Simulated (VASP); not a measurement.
Set up this calculation in VASP 6.6.1, as the native input.

```
Task                   : single point
Functional             : PBEsol
Potentials or basis    : VASP PAW PBE potentials, release 64 (Cd)
Cutoff                 : 400 eV
k mesh                 : 2 × 2 × 2
Occupations            : gaussian, width 0.1 eV
Spin                   : no spin polarisation
Dipole correction      : no
Further INCAR settings : ALGO = Normal; EDIFF = 1e-06; NBANDS = 51
```

The structure of Cd lies in POSCAR:

```
Cd
1.0
    3.2160580000      1.8567920000      4.8985740000
   -3.2160580000      1.8567920000      4.8985740000
    0.0000000000     -3.7135840000      4.8985740000
Cd
7
Direct
    0.0009356388     -0.0166623026      0.5393770160
   -0.0238879886      0.1306095360      0.0071560831
    0.0076001327      0.5161879753      0.4871303756
    0.5201909590     -0.0004949241     -0.0114793579
    0.5104806214     -0.0173195613      0.4889725158
    0.4683740065      0.5329191732     -0.0059712758
    0.5163065306      0.4797602370      0.4948146603
```

The input as run:

INCAR

```
SYSTEM = Cd
  PREC = Accurate
  ENCUT = 400
  EDIFF = 1E-6
  ISMEAR = 0
  SIGMA = 0.1
  LREAL = .FALSE.
  LASPH = .TRUE.
  NELM = 120
  ALGO = Normal
  ISIF = 2
  LWAVE = .FALSE.
  LCHARG = .FALSE.
  GGA = PS
  NBANDS = 51
  GGA_COMPAT = .FALSE.
```

KPOINTS

```
Automatic mesh
0
G
  2 2 2
  0 0 0
```

Potentials or basis: VASP PAW PBE potentials, release 64 (Cd).

The run is started by

```console
$ cat potpaw_PBE.64/Cd/POTCAR > POTCAR
$ mpirun -np 1 vasp_std > vasp.out
```

Results of the run:

```json
{"Pressure": "-4.6 GPa", "Largest force": "0.215 eV/Å", "Band gap on the k mesh": "zero (bands 42 and 43 overlap by 3.04 eV)"}
```

Caveat: the k points lie up to 0.60 Å⁻¹ apart, too coarse for converged energies and pressures of a metal; the PAW data sets were made with another functional, which shifts forces and pressure a little.

Run time: 110 s on 1 thread of Intel Xeon 8481C, with other jobs on the host, peak memory 0.24 GiB.
